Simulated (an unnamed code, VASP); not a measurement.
## Two plane-wave programs on Hg

Contents of INCAR:

```
PREC = Accurate
ENCUT = 500
EDIFF = 1E-7
ISMEAR = 0
SIGMA = 0.1
LREAL = False
LASPH = True
NELM = 120
ALGO = Normal
ISIF = 3
LWAVE = False
LCHARG = False
GGA = PS
IBRION = 2
NSW = 80
EDIFFG = -0.05
GGA_COMPAT = False
NELMIN = 4
```

The input KPOINTS:

```
Automatic mesh
0
Gamma
  12 12 4
```

File POSCAR:

```
Hg
1.0
    2.7757455596      0.0000000000      0.0000000000
   -1.3878727798      2.4038661691      0.0000000000
    0.0000000000      0.0000000000      5.2892916390
Hg
2
Direct
    0.3333333333      0.6666666667      0.2500000000
    0.6666666667      0.3333333333      0.7500000000
```

Input for the unnamed code:

```yaml
crystal:
  lattice:
    - [2.7757455596, 0.0, 0.0]
    - [-1.3878727798, 2.4038661691, 0.0]
    - [0.0, 0.0, 5.289291639]
  atoms:
    - { symbol: Hg, position: [0.3333333333, 0.6666666667, 0.25] }
    - { symbol: Hg, position: [0.6666666667, 0.3333333333, 0.75] }
basis:
  ecutwfc: 420
kpoints:
  mp_grid: { grid: [12, 12, 4] }
hamiltonian:
  xc: pbesol
scf:
  occupations: { method: gaussian, width: 0.1 }
output:
  forces: true
  stress: true
  eigenvalues: true
relax:
  adjacent_minimum: "off"
  f_tol: 0.05
  max_steps: 60
  cell: { stress_tol: 0.5 }
```

Alike in both runs: task relaxation of cell and atoms; functional PBEsol; k mesh 12 × 12 × 4; occupations gaussian, width 0.1 eV; no spin polarisation.

|  | VASP | unnamed code |
| --- | --- | --- |
| version | VASP 6.6.1 | unnamed code |
| potentials or method | VASP PAW PBE potentials, release 64 (Hg), cutoff 500 eV | scalar-relativistic, plane waves, PAW |
| valence electrons in the cell | 24 | 40 |

The unnamed code gave:

- gap on the k mesh at the Fermi level, each at its own relaxed structure (eV): none
- relaxed volume (Å³/atom): 23.02
- relaxed cell length with the largest relative difference (Å): 3.100

Q: Which values does VASP return?

A: gap on the k mesh at the Fermi level, each at its own relaxed structure (eV): none; relaxed volume (Å³/atom): 23.88; relaxed cell length with the largest relative difference (Å): 3.168.

VASP's potentials were made for PBE, not for PBEsol. A gap of «none» marks a metal or a gap that the smearing closes. VASP's potentials hold 24 valence electrons a cell and the unnamed code's 40, so a difference there can come from the potentials and not from the codes.

Neither program's run includes spin-orbit coupling. Noted on VASP's run: the volume moved by over 15 %.

Run times:

|  | unnamed code | VASP |
| --- | --- | --- |
| wall time | 20 s | not given |
| run on | 1 thread | 1 core |
| processor | Arm Neoverse V1 | Intel Xeon 8259CL |
| launch command | `dft run input.yaml --threads 1 --pin off --max-ram 2560MiB --backend cpu --events-out ev --progress --plain --runs-dir out` | `mpirun -np 1 vasp_std > vasp.out` |

Each time is that of a single run on a shared host, so it is rough. The unnamed code's time covers its whole relaxation, of 8 steps. The unnamed code was a development build. These times show the scale of the cost.
